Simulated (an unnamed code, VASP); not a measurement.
# One calculation of Ti, two programs

```
Ti
1.0
     4.51529    0.00000    0.00000
    -2.25765    3.91036    0.00000
     0.00000    0.00000   23.39638
Ti
10
Direct
  0.00000 0.00000 0.32730
  0.33333 0.66667 0.38138
  0.66667 0.33333 0.38138
  0.00000 0.00000 0.43959
  0.33333 0.66667 0.50000
  0.66667 0.33333 0.50000
  0.00000 0.00000 0.56041
  0.33333 0.66667 0.61862
  0.66667 0.33333 0.61862
  0.00000 0.00000 0.67270
```

Alike in both runs: functional PBEsol; k mesh 9 × 9 × 1; occupations gaussian, width 0.1 eV; no spin polarisation.

The unnamed code relaxed the structure, and its values are those at the end. VASP's run is a single point on that final structure, the one shown.

|  | VASP | unnamed code |
| --- | --- | --- |
| version | VASP 6.6.1 | unnamed code |
| potentials or method | VASP PAW PBE potentials, release 64 (Ti_sv) | scalar-relativistic, plane waves, PAW |
| plane-wave cutoff (eV) | 450 | 420 |
| valence electrons in the cell | 120 | 120 |

VASP gave:

| Quantity | Value |
| --- | --- |
| gap on the k mesh at the Fermi level (eV) | none |
| rms of the force components (eV/Å) | 0.003 |

**Question.** What did the unnamed code give for the same quantities?

**Answer.** gap on the k mesh at the Fermi level (eV): none; rms of the force components (eV/Å): 0.002.

VASP's potentials were made for PBE, not for PBEsol. A gap of «none» marks a metal or a gap that the smearing closes.

Time and hardware:

|  | unnamed code | VASP |
| --- | --- | --- |
| wall time | 146 s | not given |
| run on | 1 thread | 4 cores (one MPI rank each) |
| processor | not recorded | Intel Xeon 6975P-C (Granite Rapids) |
| launch command | `dft run input.yaml --threads 1 --pin off --max-ram 3072MiB --backend cpu --events-out ev --progress --plain --runs-dir out` | `mpirun -np 4 vasp_std > vasp.out` |

Each run was timed once on a shared host, so it is rough. The unnamed code's time covers its whole relaxation, of 4 steps. The unnamed code was a development build. These times show the scale of the cost.
